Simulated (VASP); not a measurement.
# Al36N35O (a cell with a defect) in VASP: single point with PBE

Aim: the single point of Al36N35O (a cell with a defect) with PBE.

Everything below comes from runs of VASP 6.6.1. Logs are shortened: lines on timing, memory, paths and dates and some standing lists are left out, and cuts for length are marked.

## 1. The cell of the first run

The cell holds a defect, 72 atoms: a = 9.389 Å, b = 9.389 Å, c = 10.035 Å, α = 90.00°, β = 90.00°, γ = 120.00°.

## 2. Single point, PBE

Contents of INCAR:

```
ALGO = Normal
EDIFF = 1E-6
ENCUT = 520
GGA = PE
ISIF = 2
ISMEAR = 0
LASPH = T
LCHARG = F
LREAL = Auto
LWAVE = F
NBANDS = 186
NELECT = 288.0
NELM = 60
PREC = Accurate
SIGMA = 0.01
```

Contents of KPOINTS:

```
Automatic mesh
0
Gamma
  1 1 1
  0.25 0.25 0.25
```

Contents of POSCAR:

```
Al36N35O
1.0
    9.3892708692      0.0000000883      0.0000000000
   -4.6946355111      8.1313470516      0.0000000000
    0.0000000000      0.0000000000     10.0348065900
Al N O
36 35 1
Direct
    0.2212716363      0.1109250225      0.2484940863
    0.1101745194      0.2220217041      0.4999578698
    0.2217338706      0.1113095922      0.7497496931
    0.1111364619      0.2225677421      0.9990943046
    0.2213204991      0.4441116591      0.2485292916
    0.1114409923      0.5561178261      0.4993352259
    0.2218453600      0.4442472191      0.7497269417
    0.1114742118      0.5562703047      0.9991281921
    0.2224948699      0.7781150034      0.2488754461
    0.1114424272      0.8891513557      0.4992708082
    0.2225184252      0.7781311497      0.7493890821
    0.1114407800      0.8891195836      0.9990950076
    0.5564730970      0.1110440113      0.2485240916
    0.4406056380      0.2147239082      0.5011559030
    0.5562737428      0.1114054950      0.7496957628
    0.4440807242      0.2216244357      0.9995294166
    0.5557798421      0.4447915222      0.2408490047
    0.4407591432      0.5597569986      0.5011998750
    0.5557523269      0.4447613436      0.7518999364
    0.4441369059      0.5564615915      0.9995347269
    0.5564971995      0.7792966192      0.2485044603
    0.4445948511      0.8892224112      0.4992906046
    0.5563272344      0.7787112345      0.7496848595
    0.4443854879      0.8891228362      0.9990961057
    0.8891099257      0.1115043288      0.2486825408
    0.7784619035      0.2221037602      0.5000028985
    0.8891495034      0.1114897832      0.7497693212
    0.7780415561      0.2225915693      0.9990975650
    0.8896216215      0.4441414919      0.2486308493
    0.7858102185      0.5599396685      0.5011693102
    0.8892085980      0.4442466744      0.7496524548
    0.7789354078      0.5564738081      0.9995286403
    0.8896628973      0.7792828474      0.2485196991
    0.7785002253      0.8903075110      0.4999849197
    0.8892521521      0.7788618296      0.7496567402
    0.7780820997      0.8895092424      0.9990320905
    0.2229805091      0.1129989216      0.4395203637
    0.1115128509      0.2223461031      0.1897158257
    0.2225554886      0.1118062775      0.9399956232
    0.1114343432      0.2223429715      0.6899414035
    0.2230233372      0.4443024034      0.4395106257
    0.1114995227      0.5556759141      0.1900068466
    0.2226315271      0.4452894874      0.9400252673
    0.1114508642      0.5555483789      0.6895139204
    0.2222758704      0.7783409998      0.4396997232
    0.1114738307      0.8890320676      0.1899779432
    0.2222765097      0.7783937201      0.9398006999
    0.1114098967      0.8891031941      0.6894609267
    0.5561703154      0.1131957589      0.4395399194
    0.4449988321      0.2227753282      0.1917604758
    0.5553094526      0.1118331143      0.9400090834
    0.4456063770      0.2240642847      0.6886423156
    0.4450782164      0.5555127411      0.1917463327
    0.5555450534      0.4450063180      0.9418194600
    0.4456953031      0.5548368460      0.6886238870
    0.5561965576      0.7774646686      0.4394675003
    0.4449321804      0.8891356500      0.1899798734
    0.5553684324      0.7779991204      0.9399677171
    0.4450033796      0.8891158528      0.6894664472
    0.8888639248      0.1116527060      0.4395345208
    0.7781878402      0.2224278108      0.1897353034
    0.8888586498      0.1117115556      0.9399415248
    0.7781509305      0.2223785216      0.6899651455
    0.8873981345      0.4444437353      0.4395819085
    0.7778198745      0.5555647588      0.1917381445
    0.8887762847      0.4453153926      0.9399977596
    0.7764050321      0.5548853053      0.6887033958
    0.8874619580      0.7775025241      0.4395411819
    0.7781904698      0.8890601816      0.1896984410
    0.8888201463      0.7780200539      0.9399979302
    0.7781801780      0.8891326923      0.6899401227
    0.5555362369      0.4449947793      0.4389862660
```

Potentials or basis: VASP PAW PBE potentials, release 64 (Al, N, O).

Command:

```bash
> cat potpaw_PBE.64/Al/POTCAR potpaw_PBE.64/N/POTCAR potpaw_PBE.64/O/POTCAR > POTCAR
> mpirun -np 1 vasp_std > vasp.out
```

OUTCAR:

```text
EDIFF = 1E-6
   ENCUT = 520
   GGA = PE
   ISIF = 2
   ISMEAR = 0
   LASPH = T
   LREAL = Auto
   NELECT = 288.0
   NELM = 60
   PREC = Accurate

 ion  position               nearest neighbor table
   1  0.221  0.111  0.248-  38 1.89  46 1.90  50 1.91  37 1.92   4 3.08  12 3.08  16 3.09  10 3.10
                            14 3.10   2 3.10  33 3.11  25 3.12   5 3.13   9 3.13  17 3.14  13 3.15
   2  0.110  0.222  0.500-  60 1.90  37 1.90  40 1.91  41 1.91  27 3.08   7 3.09   3 3.09  25 3.10
                             5 3.10   1 3.10  34 3.11  26 3.11   6 3.13  10 3.13  14 3.14  18 3.14
   3  0.222  0.111  0.750-  40 1.90  48 1.91  39 1.91  52 1.92  14 3.06   4 3.08  12 3.09   2 3.09
                            16 3.09  10 3.10  35 3.12  27 3.12   7 3.13  11 3.13  19 3.13  15 3.14
   4  0.111  0.223  0.999-  39 1.90  62 1.90  43 1.91  38 1.91   5 3.08   7 3.08   3 3.08   1 3.08
                            27 3.09  25 3.09  36 3.13  28 3.13  16 3.13  20 3.13   8 3.13  12 3.13
   5  0.221  0.444  0.249-  42 1.89  38 1.90  53 1.91  41 1.92   4 3.08   8 3.09  20 3.09   6 3.10
                            18 3.10   2 3.10  29 3.11  25 3.12   1 3.13   9 3.13  17 3.14  21 3.15
   6  0.111  0.556  0.499-  45 1.90  44 1.91  41 1.91  64 1.92  18 3.08  30 3.08  11 3.09  31 3.09
                             9 3.09   7 3.10  29 3.10   5 3.10  10 3.13  22 3.13   2 3.13  26 3.13
   7  0.222  0.444  0.750-  44 1.90  40 1.90  43 1.91  55 1.92  18 3.06   4 3.08   8 3.09   2 3.09
                            20 3.09   6 3.10  31 3.12  27 3.12   3 3.13  11 3.13  19 3.13  23 3.14
   8  0.111  0.556  0.999-  43 1.90  47 1.90  66 1.91  42 1.92   5 3.09  29 3.09  31 3.09   7 3.09
                             9 3.09  11 3.09  20 3.12  32 3.12  12 3.13  24 3.13   4 3.13  28 3.13
   9  0.222  0.778  0.249-  46 1.90  42 1.90  57 1.90  45 1.91   8 3.09  24 3.09  12 3.09  10 3.09
[... 89 lines left out ...]
  71  0.778  0.889  0.690-  35 1.90  23 1.90  27 1.91  34 1.91
  72  0.556  0.445  0.439-  18 1.97  14 1.97  30 1.97  17 1.99

  LATTYP: Found a hexagonal cell.
 ALAT       =     9.3892708692
 C/A-ratio  =     1.0687524867

  Lattice vectors:

 A1 = (   9.3892708692,   0.0000000883,   0.0000000000)
 A2 = (  -4.6946355111,   8.1313470516,   0.0000000000)
 A3 = (   0.0000000000,   0.0000000000,  10.0348065900)

Analysis of symmetry for initial positions (statically):
=====================================================================
 Subroutine PRICEL returns:
 Original cell was already a primitive cell.

 Routine SETGRP: Setting up the symmetry group for a
 hexagonal supercell.

 Subroutine GETGRP returns: Found  1 space group operations
 (whereof  1 operations were pure point group operations)
 out of a pool of 24 trial point group operations.

The static configuration has the point symmetry C_1 .

Analysis of symmetry for dynamics (positions and initial velocities):
=====================================================================
 Subroutine PRICEL returns:
 Original cell was already a primitive cell.

[... 244 lines left out ...]
   EFERMI_NEDOS =   21; number of points for ismear=-14 and -15
   IALGO  =     38    algorithm
   IMIX   =      4    mixing-type and parameters
     AMIX     =   0.40;   BMIX     =  1.00
     AMIX_MAG =   1.60;   BMIX_MAG =  1.00
  volume/ion in A,a.u.               =      10.64        71.81
  Fermi-wavevector in a.u.,A,eV,Ry     =   1.181511  2.232733 18.993310  1.395969
  Thomas-Fermi vector in A             =   2.317783
   LORBIT       =      0    0 simple, 1 ext, 2 COOP (PROOUT), +10 PAW based schemes
   GGA     = PE    functional components
   LHFCALC =     F    Hartree Fock is set to
   AEXX    =    0.0000 exact exchange contribution
   IVDW    =     0    specifies the selected vdW correction
   LEPSILON=     F    determine dielectric tensor
   LRPA    =     F    only Hartree local field effects (RPA)
 non-spin polarized calculation
 Gauss-broadening in eV      SIGMA  =   0.01
  energy-cutoff  :      520.00
  volume of cell :      766.13
 maximum number of plane-waves:     20622
 NGX is ok and might be reduce to    70

 number of electron     287.9999985 magnetization

 Free energy of the ion-electron system (eV)
  ---------------------------------------------------
  ext. energy  EPLUGINS =         0.00000000
  ---------------------------------------------------
  free energy    TOTEN  =      -543.97746404 eV

  energy without entropy =     -543.97746404  energy(sigma->0) =     -543.97746404

 E-fermi :   5.8224     XC(G=0): -10.8113

 val. band max:        5.7306288279   @ k =  -0.2500  -0.2500   0.2500
 cond. band min:      10.7941222582   @ k =  -0.2500   0.5000   0.2500
 fundamental gap:      5.0634934304
 Fermi energy:         5.8223969167

 k-point     1 :       0.2500    0.2500    0.2500
  band No.  band energies     occupation
      1     -13.0285      2.00000
      2      -8.7386      2.00000
      3      -8.4506      2.00000
      4      -8.4338      2.00000
      5      -8.2928      2.00000
      6      -8.0396      2.00000
[... 943 lines left out ...]
    155      11.9182      0.00000
    156      11.9634      0.00000
 [bands above 156 left out]

------------------------ aborting loop because EDIFF is reached ----------------------------------------

  FORCE on cell =-STRESS in cart. coord.  units (eV):
  Direction    XX          YY          ZZ          XY          YZ          ZX
  --------------------------------------------------------------------------------------
  -------------------------------------------------------------------------------------
  Total      -12.5813992    -13.6428872     -9.5882591     -0.8807065     -0.0088658     -0.0184636
  in kB      -26.3109270    -28.5307703    -20.0515047     -1.8417827     -0.0185407     -0.0386121
  external PRESSURE =     -24.9644007 kB  Pullay stress =       0.0000000 kB

 VOLUME and BASIS-vectors are now :
 -----------------------------------------------------------------------------
  energy-cutoff  :      520.00
  volume of cell :      766.13
      direct lattice vectors                 reciprocal lattice vectors
     9.389270869  0.000000088  0.000000000     0.106504542  0.061490427  0.000000000
    -4.694635511  8.131347052  0.000000000    -0.000000001  0.122980853  0.000000000
     0.000000000  0.000000000 10.034806590     0.000000000  0.000000000  0.099653141

 POSITION                                       TOTAL-FORCE (eV/Angst)
 -----------------------------------------------------------------------------------
      1.55683      0.90197      2.49359         0.026401     -0.004229      0.003841
     -0.00785      1.80534      5.01698        -0.019094      0.015043      0.015528
      1.55936      0.90510      7.52359         0.027412     -0.014590     -0.001177
     -0.00138      1.80978     10.02572        -0.033762      0.010804     -0.009225
     -0.00690      3.61123      2.49394         0.039425     -0.025190     -0.004426
     -1.56442      4.52199      5.01073        -0.030127      0.015051      0.012211
[... 64 lines left out ...]
      3.13239      7.22985      6.92342        -0.037339      0.018912     -0.010674
      3.12699      3.61841      4.40514         0.021906     -0.013173     -0.005725
 -----------------------------------------------------------------------------------
    total drift:                               -0.005632      0.005908      0.019238

  FREE ENERGIE OF THE ION-ELECTRON SYSTEM (eV)
  ---------------------------------------------------
  free  energy   TOTEN  =      -543.9774640394 eV

  energy  without entropy=     -543.9774640394  energy(sigma->0) =     -543.97746404
```

Run time: 80 min. Hardware: 1 thread of Intel Xeon 8259CL, shared host; peak memory 1.1 GiB.

What came out:

```
Free energy   : -543.9775 eV
Largest force : 0.076 eV/Å
```

Forces in eV/Å, atoms in the order of the input:
```
Al   0.026 -0.004  0.004
Al  -0.019  0.015  0.016
Al   0.027 -0.015 -0.001
Al  -0.034  0.011 -0.009
Al   0.039 -0.025 -0.004
Al  -0.030  0.015  0.012
Al   0.020 -0.018  0.003
Al  -0.035  0.004 -0.018
Al   0.027 -0.012  0.005
Al  -0.029  0.012  0.020
Al   0.018 -0.016  0.002
Al  -0.034  0.021 -0.014
Al   0.024 -0.005  0.001
Al  -0.029  0.011  0.001
Al   0.028 -0.023  0.008
Al  -0.022  0.031 -0.014
Al   0.040 -0.020 -0.014
Al  -0.026  0.014 -0.024
Al   0.029 -0.018  0.020
Al  -0.003  0.006 -0.013
Al   0.038 -0.024 -0.005
Al  -0.040  0.008  0.015
Al   0.019 -0.007  0.005
Al  -0.023  0.027 -0.013
Al   0.029 -0.024 -0.015
Al  -0.029  0.017  0.014
Al   0.013 -0.013  0.011
Al  -0.024  0.017 -0.012
Al   0.008 -0.019 -0.014
Al  -0.026  0.013  0.010
Al   0.018 -0.008  0.017
Al  -0.036  0.008 -0.018
Al   0.003 -0.022 -0.001
Al  -0.027  0.016  0.010
Al   0.029 -0.026  0.015
Al  -0.025  0.014  0.000
N    0.038 -0.014 -0.008
N   -0.045  0.032  0.010
N    0.046 -0.029  0.011
N   -0.034  0.030 -0.009
N    0.039 -0.012  0.003
N   -0.039  0.031  0.003
N    0.036 -0.019  0.004
N   -0.038  0.023 -0.013
N    0.048 -0.025 -0.008
N   -0.026  0.023  0.001
N    0.044 -0.028  0.004
N   -0.033  0.026 -0.008
N    0.052 -0.036 -0.009
N   -0.038  0.016  0.008
N    0.037 -0.031  0.005
N   -0.037  0.027  0.002
N   -0.066  0.037  0.012
N    0.037 -0.023 -0.004
N   -0.037  0.022  0.001
N    0.036 -0.023  0.009
N   -0.046  0.016  0.002
N    0.031 -0.029  0.008
N   -0.032  0.029 -0.008
N    0.035 -0.022 -0.001
N   -0.041  0.027  0.011
N    0.047 -0.019 -0.002
N   -0.038  0.023 -0.012
N    0.063 -0.029 -0.006
N   -0.033  0.021  0.015
N    0.050 -0.020  0.003
N   -0.033  0.023 -0.011
N    0.043 -0.018 -0.007
N   -0.038  0.027  0.010
N    0.041 -0.025  0.001
N   -0.037  0.019 -0.011
O    0.022 -0.013 -0.006
```

Levels at points of the mesh, in eV from the Fermi level:
```
           k point  band 140  band 141  band 142  band 143  band 144  band 145  band 146  band 147  band 148  band 149
(0.25, 0.25, 0.25)     -0.41     -0.29     -0.23     -0.19     -0.09      4.97      5.35      5.36      5.58      5.69
```

Caveat: the cell carries a net charge on a neutralising background, which shifts energy and pressure; the cell is charged against a uniform background, so pressure and absolute levels hang on convention.
